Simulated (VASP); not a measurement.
# MgO (Fm-3m) in VASP: a series of runs

MgO is run at these levels: LDA; tasks: single point.

Program: VASP 6.6.1. These are calculated values, not measurements. Logs are shortened: lines on timing, memory, paths and dates and some standing lists are left out, and cuts for length are marked.

### Step 1. The cell of the first run

Symmetry: Fm-3m, No. 225, cubic system. Conventional cell: a = 4.212 Å, b = 4.212 Å, c = 4.212 Å, α = 90.00°, β = 90.00°, γ = 90.00°. Within 2.8 Å of Mg (site symmetry m-3m) lie 6 O at 2.11 Å. Within 2.8 Å of O (site symmetry m-3m) lie 6 Mg at 2.11 Å.

### Step 2. Single point, LDA

INCAR reads:

```
PREC     = Accurate       # precision mode
ENCUT    = 840            # plane-wave cutoff, eV
EDIFF    = 1E-6           # SCF threshold, eV
ISMEAR   = -1             # smearing method
SIGMA    = 0.02           # smearing width, eV
LREAL    = False          # projectors in reciprocal space
LASPH    = True           # aspherical terms in the spheres
NELM     = 120            # most SCF steps
ALGO     = Normal         # electronic algorithm
ISIF     = 2              # what is computed and relaxed
LWAVE    = False          # write WAVECAR
LCHARG   = False          # write CHGCAR
GGA      = CA             # functional
NBANDS   = 15             # bands
GGA_COMPAT= False
```

KPOINTS reads:

```
Automatic mesh
0
Gamma
  8 8 8
```

POSCAR reads:

```
MgO
1.0
    0.0000000000      2.1061000000      2.1061000000
    2.1061000000      0.0000000000      2.1061000000
    2.1061000000      2.1061000000      0.0000000000
Mg O
1 1
Direct
    0.0000000000      0.0000000000      0.0000000000
    0.5000000000      0.5000000000      0.5000000000
```

Potentials or basis: VASP PAW LDA potentials, release 64 (Mg_sv, O).

The run is started by

```console
cat potpaw_LDA.64/Mg_sv/POTCAR potpaw_LDA.64/O/POTCAR > POTCAR
mpirun -np 1 vasp_std > vasp.out
```

OUTCAR:

```text
PREC = Accurate
   ENCUT = 840
   EDIFF = 1E-6
   ISMEAR = -1
   LREAL = False
   LASPH = True
   NELM = 120
   ISIF = 2
   GGA = CA

 ion  position               nearest neighbor table
   1  0.000  0.000  0.000-   2 2.11   2 2.11   2 2.11   2 2.11   2 2.11   2 2.11
   2  0.500  0.500  0.500-   1 2.11   1 2.11   1 2.11   1 2.11   1 2.11   1 2.11

  LATTYP: Found a face centered cubic cell.
 ALAT       =     4.2122000000

  Lattice vectors:

 A1 = (   0.0000000000,   2.1061000000,   2.1061000000)
 A2 = (   2.1061000000,   0.0000000000,   2.1061000000)
 A3 = (   2.1061000000,   2.1061000000,   0.0000000000)

Analysis of symmetry for initial positions (statically):
=====================================================================
 Subroutine PRICEL returns:
 Original cell was already a primitive cell.

 Routine SETGRP: Setting up the symmetry group for a
 face centered cubic supercell.

 Subroutine GETGRP returns: Found 48 space group operations
 (whereof 48 operations were pure point group operations)
 out of a pool of 48 trial point group operations.

The static configuration has the point symmetry O_h .

Analysis of symmetry for dynamics (positions and initial velocities):
=====================================================================
 Subroutine PRICEL returns:
 Original cell was already a primitive cell.

 Routine SETGRP: Setting up the symmetry group for a
 face centered cubic supercell.

 Subroutine GETGRP returns: Found 48 space group operations
 (whereof 48 operations were pure point group operations)
 out of a pool of 48 trial point group operations.

The dynamic configuration has the point symmetry O_h .

 Subroutine INISYM returns: Found 48 space group operations
 (whereof 48 operations are pure point group operations),
 and found     1 'primitive' translations

----------------------------------------------------------------------------------------

                                     Primitive cell

  volume of cell :      18.6839

  direct lattice vectors                    reciprocal lattice vectors
     0.000000000  2.106100000  2.106100000    -0.237405631  0.237405631  0.237405631
     2.106100000  0.000000000  2.106100000     0.237405631 -0.237405631  0.237405631
     2.106100000  2.106100000  0.000000000     0.237405631  0.237405631 -0.237405631

  length of vectors
     2.978475184  2.978475184  2.978475184     0.411198615  0.411198615  0.411198615

  position of ions in fractional coordinates (direct lattice)
     0.000000000  0.000000000  0.000000000
     0.500000000  0.500000000  0.500000000

  ion indices of the primitive-cell ions
   primitive index   ion index
                 1           1
                 2           2

----------------------------------------------------------------------------------------

 KPOINTS: Automatic mesh

Automatic generation of k-mesh.
 Grid dimensions read from file:
 generate k-points for:    8    8    8

 Generating k-lattice:

  Cartesian coordinates                     Fractional coordinates (reciprocal lattice)
    -0.029675704  0.029675704  0.029675704     0.125000000  0.000000000  0.000000000
     0.029675704 -0.029675704  0.029675704     0.000000000  0.125000000  0.000000000
     0.029675704  0.029675704 -0.029675704     0.000000000  0.000000000  0.125000000

  Length of vectors
     0.051399827  0.051399827  0.051399827

  Shift w.r.t. Gamma in fractional coordinates (k-lattice)
     0.000000000  0.000000000  0.000000000

 Subroutine IBZKPT returns following result:
 ===========================================

 Found     29 irreducible k-points:

 Following reciprocal coordinates:
            Coordinates               Weight
  0.000000  0.000000  0.000000      1.000000
  0.125000  0.000000  0.000000      8.000000
  0.250000  0.000000  0.000000      8.000000
  0.375000  0.000000  0.000000      8.000000
  0.500000  0.000000  0.000000      4.000000
  0.125000  0.125000  0.000000      6.000000
[... 16 lines left out ...]
  0.500000  0.250000  0.125000     48.000000
 -0.375000  0.250000  0.125000     24.000000
 [... further k-points ...]
   k-points           NKPTS =     29   k-points in BZ     NKDIM =     29   number of bands    NBANDS=     15
   number of dos      NEDOS =    301   number of ions     NIONS =      2
   total plane-waves  NPLWV =  21952
   dimension x,y,z NGX =    28 NGY =   28 NGZ =   28
   dimension x,y,z NGXF=    56 NGYF=   56 NGZF=   56
   ions per type =               1   1
   NGX,Y,Z   is equivalent  to a cutoff of  15.63, 15.63, 15.63 a.u.
   NGXF,Y,Z  is equivalent  to a cutoff of  31.26, 31.26, 31.26 a.u.
 SYSTEM =  unknown system
   PREC   = accura    normal or accurate (medium, high low for compatibility)
   ISTART =      0    job   : 0-new  1-cont  2-samecut
   ICHARG =      2    charge: 1-file 2-atom 10-const
   ISPIN  =      1    spin polarized calculation?
   LNONCOLLINEAR =      F non collinear calculations
   LSORBIT =      F    spin-orbit coupling
   LASPH  =      T    aspherical Exc in radial PAW
   ENCUT  =  840.0 eV  61.74 Ry    7.86 a.u.   7.04  7.04  7.04*2*pi/ulx,y,z
   NELM   =    120;   NELMIN=  2; NELMDL= -5     # of ELM steps
   EDIFF  = 0.1E-05   stopping-criterion for ELM
   LREAL  =      F    real-space projection
   EDIFFG = 0.1E-04   stopping-criterion for IOM
   NSW    =      0    number of steps for IOM
   IBRION =     -1    ionic relax: 0-MD 1-quasi-New 2-CG
   NFREE  =      0    steps in history (QN), initial steepest desc. (CG)
   ISIF   =      2    stress and relaxation
   ISYM   =      2    0-nonsym 1-usesym 2-fastsym
   POTIM  = 0.5000    time-step for ionic-motion
   TEBEG  =    0.0;   TEEND  =   0.0 temperature during run
   PSTRESS=    0.0 pullay stress
   NELECT =      16.0000    total number of electrons
   NUPDOWN=      -1.0000    fix difference up-down
   EMIN   =  10.00;   EMAX   =-10.00  energy-range for DOS
   EFERMI =   0.00;   METHOD = LEGACY
   ISMEAR =    -1;   SIGMA  =   0.02  broadening in eV -4-tet -1-fermi 0-gaus
   EFERMI_NEDOS =   21; number of points for ismear=-14 and -15
   IALGO  =     38    algorithm
   IMIX   =      4    mixing-type and parameters
     AMIX     =   0.40;   BMIX     =  1.00
     AMIX_MAG =   1.60;   BMIX_MAG =  1.00
  volume/ion in A,a.u.               =       9.34        63.04
  Fermi-wavevector in a.u.,A,eV,Ry     =   1.554626  2.937817 32.883390  2.416861
  Thomas-Fermi vector in A             =   2.658685
   LORBIT       =      0    0 simple, 1 ext, 2 COOP (PROOUT), +10 PAW based schemes
   GGA     = CA    functional components
   LHFCALC =     F    Hartree Fock is set to
   AEXX    =    0.0000 exact exchange contribution
   IVDW    =     0    specifies the selected vdW correction
   LEPSILON=     F    determine dielectric tensor
   LRPA    =     F    only Hartree local field effects (RPA)
 non-spin polarized calculation
  energy-cutoff  :      840.00
  volume of cell :       18.68
 maximum number of plane-waves:      1056
   NGX = 15   NGY = 15   NGZ = 15

 number of electron      15.9999995 magnetization

 Free energy of the ion-electron system (eV)
  ---------------------------------------------------
  ext. energy  EPLUGINS =         0.00000000
  ---------------------------------------------------
  free energy    TOTEN  =       -13.22453038 eV

  energy without entropy =      -13.22453038  energy(sigma->0) =      -13.22453038

 E-fermi :   3.1826     XC(G=0): -11.9326

 val. band max:        2.5796071454   @ k =   0.0000   0.0000   0.0000
 cond. band min:       7.2469515858   @ k =   0.0000   0.0000   0.0000
 fundamental gap:      4.6673444405
 Fermi energy:         3.1826160741

 k-point     1 :       0.0000    0.0000    0.0000
  band No.  band energies     occupation
      1     -68.7576      2.00000
      2     -36.2187      2.00000
      3     -36.2187      2.00000
      4     -36.2187      2.00000
      5     -14.4046      2.00000
      6       2.5796      2.00000
      7       2.5796      2.00000
      8       2.5796      2.00000
      9       7.2470      0.00000
     10      18.1090      0.00000
     11      18.1090      0.00000
     12      18.1090      0.00000
     13      22.1357      0.00000
     14      23.7710      0.00000
     15      23.7710      0.00000

 k-point     2 :       0.1250    0.0000    0.0000
  band No.  band energies     occupation
      1     -68.7559      2.00000
      2     -36.2320      2.00000
      3     -36.2199      2.00000
      4     -36.2199      2.00000
      5     -14.2299      2.00000
      6       1.6159      2.00000
      7       2.4741      2.00000
      8       2.4741      2.00000
      9       8.1524      0.00000
     10      16.4603      0.00000
     11      18.4666      0.00000
     12      18.4666      0.00000
     13      22.7840      0.00000
     14      22.7840      0.00000
     15      24.2359      0.00000

 k-point     3 :       0.2500    0.0000    0.0000
  band No.  band energies     occupation
      1     -68.7527      2.00000
      2     -36.2644      2.00000
      3     -36.2232      2.00000
      4     -36.2232      2.00000
      5     -13.7754      2.00000
      6      -0.1108      2.00000
      7       2.2310      2.00000
      8       2.2310      2.00000
      9       9.5669      0.00000
     10      14.9382      0.00000
     11      18.9495      0.00000
     12      18.9495      0.00000
     13      22.3934      0.00000
     14      22.3934      0.00000
     15      24.2752      0.00000

 k-point     4 :       0.3750    0.0000    0.0000
  band No.  band energies     occupation
      1     -68.7494      2.00000
      2     -36.2964      2.00000
      3     -36.2266      2.00000
      4     -36.2266      2.00000
      5     -13.2609      2.00000
      6      -1.5470      2.00000
      7       2.0025      2.00000
      8       2.0025      2.00000
      9      10.2400      0.00000
     10      14.7603      0.00000
     11      18.7623      0.00000
     12      18.7623      0.00000
     13      23.5041      0.00000
     14      23.6982      0.00000
     15      23.6982      0.00000
[... 307 lines left out ...]
 k-point    22 :       0.3750    0.2500    0.1250
  band No.  band energies     occupation
      1     -68.7503      2.00000
      2     -36.2709      2.00000
      3     -36.2394      2.00000
      4     -36.2282      2.00000
      5     -13.4578      2.00000
      6      -0.4711      2.00000
      7       1.4091      2.00000
      8       1.9525      2.00000
      9      10.9565      0.00000
     10      13.8515      0.00000
     11      17.3769      0.00000
     12      19.8189      0.00000
     13      20.4070      0.00000
     14      24.6985      0.00000
     15      28.0415      0.00000

 k-point    23 :       0.5000    0.2500    0.1250
  band No.  band energies     occupation
      1     -68.7476      2.00000
      2     -36.2877      2.00000
      3     -36.2479      2.00000
      4     -36.2328      2.00000
      5     -13.0586      2.00000
      6      -1.1783      2.00000
      7       0.8263      2.00000
      8       1.6955      2.00000
      9      11.9230      0.00000
     10      14.0360      0.00000
     11      16.2275      0.00000
     12      19.4190      0.00000
     13      21.9717      0.00000
     14      24.6711      0.00000
     15      28.2531      0.00000

 k-point    24 :      -0.3750    0.2500    0.1250
  band No.  band energies     occupation
      1     -68.7465      2.00000
      2     -36.2951      2.00000
      3     -36.2502      2.00000
      4     -36.2355      2.00000
      5     -12.8806      2.00000
      6      -1.4814      2.00000
      7       0.6170      2.00000
      8       1.5742      2.00000
      9      12.0851      0.00000
     10      14.5840      0.00000
     11      15.8014      0.00000
     12      19.1770      0.00000
     13      22.8354      0.00000
     14      24.3252      0.00000
     15      28.3893      0.00000

 [... further k-points ...]

------------------------ aborting loop because EDIFF is reached ----------------------------------------

  FORCE on cell =-STRESS in cart. coord.  units (eV):
  Direction    XX          YY          ZZ          XY          YZ          ZX
  --------------------------------------------------------------------------------------
  -------------------------------------------------------------------------------------
  Total       -0.6485559     -0.6485559     -0.6485559      0.0000000      0.0000000      0.0000000
  in kB      -55.6148859    -55.6148859    -55.6148859      0.0000000      0.0000000      0.0000000
  external PRESSURE =     -55.6148859 kB  Pullay stress =       0.0000000 kB

 VOLUME and BASIS-vectors are now :
 -----------------------------------------------------------------------------
  energy-cutoff  :      840.00
  volume of cell :       18.68
      direct lattice vectors                 reciprocal lattice vectors
     0.000000000  2.106100000  2.106100000    -0.237405631  0.237405631  0.237405631
     2.106100000  0.000000000  2.106100000     0.237405631 -0.237405631  0.237405631
     2.106100000  2.106100000  0.000000000     0.237405631  0.237405631 -0.237405631

 POSITION                                       TOTAL-FORCE (eV/Angst)
 -----------------------------------------------------------------------------------
      0.00000      0.00000      0.00000         0.000000     -0.000000      0.000000
      2.10610      2.10610      2.10610        -0.000000      0.000000     -0.000000
 -----------------------------------------------------------------------------------
    total drift:                                0.000000      0.000000      0.000000

  FREE ENERGIE OF THE ION-ELECTRON SYSTEM (eV)
  ---------------------------------------------------
  free  energy   TOTEN  =       -13.2245303757 eV

  energy  without entropy=      -13.2245303757  energy(sigma->0) =      -13.22453038
```

Run time: 8.5 s. Hardware: 1 thread of Intel Xeon Platinum 8488C (Sapphire Rapids), shared host; peak memory 0.14 GiB.

What came out:

```
Free energy            : -13.2245 eV
Pressure               : -5.6 GPa
Band gap on the k mesh : 4.67 eV
```

Caveat: the cell stands under tension. A hybrid or GW would open this gap; LDA tends to underestimate it.

### Step 3. Single point, LDA

INCAR reads:

```
SYSTEM = MgO
ALGO     = Normal         ! electronic algorithm
EDIFF    = 1E-6           ! SCF threshold, eV
ENCUT    = 840            ! plane-wave cutoff, eV
GGA_COMPAT= .FALSE.      
ISIF     = 2              ! what is computed and relaxed
ISMEAR   = -1             ! smearing method
LASPH    = .TRUE.         ! aspherical terms in the spheres
LCHARG   = .FALSE.        ! write CHGCAR
LREAL    = .FALSE.        ! projectors in reciprocal space
LWAVE    = .FALSE.        ! write WAVECAR
NBANDS   = 15             ! bands
NELM     = 120            ! most SCF steps
PREC     = Accurate       ! precision mode
SIGMA    = 0.01           ! smearing width, eV
```

KPOINTS reads:

```
k-points
0
G
  8 8 8
  0 0 0
```

POSCAR is that of step 2.

Potentials or basis: VASP PAW LDA potentials, release 64 (Mg_sv, O).

The run is started by

```console
cat potpaw_LDA.64/Mg_sv/POTCAR potpaw_LDA.64/O/POTCAR > POTCAR
mpirun -np 1 vasp_std > vasp.out
```

Run time: 21 s. Hardware: 1 thread of AMD EPYC 7R13 (Zen 3), shared host; peak memory 0.11 GiB.

It converged, with:

| Property | Result |
| --- | --- |
| Free energy | -13.2245 eV |
| Pressure | -5.6 GPa |
| Band gap on the k mesh | 4.67 eV |

Levels at points of the mesh, in eV from the valence-band top:
```
           k point  band 5  band 6  band 7  band 8  band 9  band 10  band 11  band 12
(0.00, 0.00, 0.00)  -16.98    0.00    0.00    0.00    4.67    15.53    15.53    15.53
(0.50, 0.00, 0.00)  -15.60   -4.69   -0.67   -0.67    7.74    12.41    16.01    16.01
(0.50, 0.50, 0.00)  -15.38   -4.12   -1.36   -1.36    8.90     9.73    12.89    18.65
```

Caveat: the cell stands under tension. LDA gaps usually lie below the measured ones, often by a third to a half.
